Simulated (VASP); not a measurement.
Here is a VASP 6.6.1 calculation.

File INCAR:

```
ALGO = Normal
EDIFF = 1E-6
EDIFFG = -0.04
ENCUT = 600
GGA = PE
IBRION = 2
ISIF = 3
ISMEAR = 0
LASPH = T
LCHARG = F
LREAL = F
LWAVE = F
NELM = 80
NSW = 90
PREC = Accurate
SIGMA = 0.1
```

Contents of KPOINTS:

```
k-points
0
Gamma
  4 4 4
```

The input POSCAR:

```
Zr2BiN2
1.0
    4.0926809700      0.0000000000      0.0000000000
    0.0000000000      4.0926809700      0.0000000000
    0.0000000000      0.0000000000      5.6193558300
Zr Bi N
2 1 2
Direct
    0.5000000000      0.0000000000      0.5000000000
    0.0000000000      0.5000000000      0.5000000000
    0.0000000000      0.0000000000      0.0000000000
    0.5000000000      0.5000000000      0.8027901100
    0.5000000000      0.5000000000      0.1972098900
```

Potentials or basis: VASP PAW PBE potentials, release 64 (Zr_sv, Bi_d, N).

Launch:

```bash
$ cat potpaw_PBE.64/Zr_sv/POTCAR potpaw_PBE.64/Bi_d/POTCAR potpaw_PBE.64/N/POTCAR > POTCAR
$ mpirun -np 1 vasp_std > vasp.out
```

What does it give for the space group after relaxing (to 0.1 Å)?

P4/mmm (No. 123).

Predict the band gap on the k mesh.

zero (an odd number of electrons rules out a gap without spin polarisation).

What does it give for the relaxed volume?

17.55 Å³/atom.

Final structure:
```yaml
crystal:
  lattice:
    - [4.41446, 0.00000, 0.00000]
    - [0.00000, 4.41446, 0.00000]
    - [0.00000, 0.00000, 4.50191]
  atoms:
    - { symbol: Zr, position: [0.50000, 0.00000, 0.50000] }
    - { symbol: Zr, position: [0.00000, 0.50000, 0.50000] }
    - { symbol: Bi, position: [0.00000, 0.00000, 0.00000] }
    - { symbol: N, position: [0.50000, 0.50000, 0.65852] }
    - { symbol: N, position: [0.50000, 0.50000, 0.34148] }
```

Caveat: the k points lie up to 0.36 Å⁻¹ apart in the final cell, too coarse for converged energies and pressures of a metal; a cell axis changed by over 15 % at a fixed basis, so the end point is rough; spin-orbit coupling is left out, which moves the levels of the heavy elements.

Cost: the PBE cell relaxation behind this (5 atoms in its input) took 25 min (wall time) on one MPI rank of AMD EPYC 7571. The host was shared with other jobs, which can slow a run.
